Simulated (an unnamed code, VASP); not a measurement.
## One calculation of MgF2, two programs

```xyz
3
Lattice="0.0000 2.4996 2.4996 2.4996 0.0000 2.4996 2.4996 2.4996 0.0000" Properties=species:S:1:pos:R:3 pbc="T T T"
Mg    0.0000    0.0000    0.0000
F     3.7495    3.7495    3.7495
F     1.2498    1.2498    1.2498
```

Alike in both runs: functional PBE; k mesh 8 × 8 × 8; occupations gaussian, width 0.02 eV; no spin polarisation.

The unnamed code relaxed the structure, and its values are those at the end. VASP's run is a single point on that final structure, the one shown.

|  | VASP | unnamed code |
| --- | --- | --- |
| version | VASP 6.6.1 | unnamed code |
| potentials or method | VASP PAW PBE potentials, release 64 (Mg_sv, F) | scalar-relativistic, plane waves, PAW |
| plane-wave cutoff (eV) | 840 | 420 |
| valence electrons in the cell | 24 | 24 |

|  | VASP | unnamed code | unnamed code less VASP |
| --- | --- | --- | --- |
| gap on the k mesh at the Fermi level (eV) | 6.17 | 6.18 | +0.011 |
| least direct gap on the mesh (eV) | 6.81 | 6.82 | +0.011 |
| pressure (GPa) | -0.1 | 0.0 | +0.04 |

Cost of the runs:

|  | unnamed code | VASP |
| --- | --- | --- |
| wall time | 3.5 s | not given |
| run on | 1 thread | 1 core |
| processor | Intel Xeon 6975P-C (Granite Rapids) | Intel Xeon Platinum 8259CL (Skylake/Cascade Lake) |
| launch command | `dft run input.yaml --threads 1 --pin off --max-ram 2560MiB --backend cpu --events-out ev --progress --plain --runs-dir out` | `mpirun -np 1 vasp_std > vasp.out` |

Each time is that of a single run on a host shared with other jobs, which can slow it. The unnamed code's time covers its whole relaxation, of 7 steps. The unnamed code was a development build.
